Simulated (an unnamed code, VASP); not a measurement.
Two plane-wave programs on GaP

```
Ga P
1.0
    -0.00001   -2.72636   -2.72623
    -2.72632   -0.00003   -2.72621
     2.72320    2.72318   -5.44927
Ga P
2 2
Direct
  0.49979 0.50023 0.49994
  0.00024 0.99982 0.99995
  0.37519 0.37479 0.87505
  0.87477 0.87516 0.37507
```

Change from the starting cell: all atoms moved at random, sigma 0.15 Å a component; relaxed back.

Alike in both runs: functional r2SCAN; k mesh 6 × 6 × 6; occupations gaussian, width 0.05 eV; no spin polarisation.

The unnamed code relaxed the structure, and its values are those at the end. VASP's run is a single point on that final structure, the one shown.

```csv
,VASP,unnamed code
version,VASP 6.6.1,unnamed code
potentials or method,"VASP PAW PBE potentials, release 64 (Ga_d, P), cutoff 550 eV","scalar-relativistic, plane waves, PAW"
valence electrons in the cell,36,36
```

VASP gave:

```
gap on the k mesh at the Fermi level (eV) : 1.91
least direct gap on the mesh (eV)         : 2.02
pressure (GPa)                            : 0.0
```

Estimate the unnamed code's values.

gap on the k mesh at the Fermi level (eV): 1.90; least direct gap on the mesh (eV): 2.03; pressure (GPa): 0.0.

VASP's potentials were made for PBE, not for r2SCAN. The functional is the same, so the differences come from potentials, cutoffs and numerics.

Run times:

- unnamed code: 6.2 min of wall time on 1 thread of an Intel Xeon at 2.5 GHz (Skylake/Cascade Lake), started by `dft run input.yaml --threads 1 --pin off --max-ram 2560MiB --backend cpu --events-out ev --progress --plain --runs-dir out`.

Each run was timed once on a host shared with other jobs, which can slow it. The unnamed code's time covers its whole relaxation, of 5 steps. The unnamed code was a development build. These times show the scale of the cost.
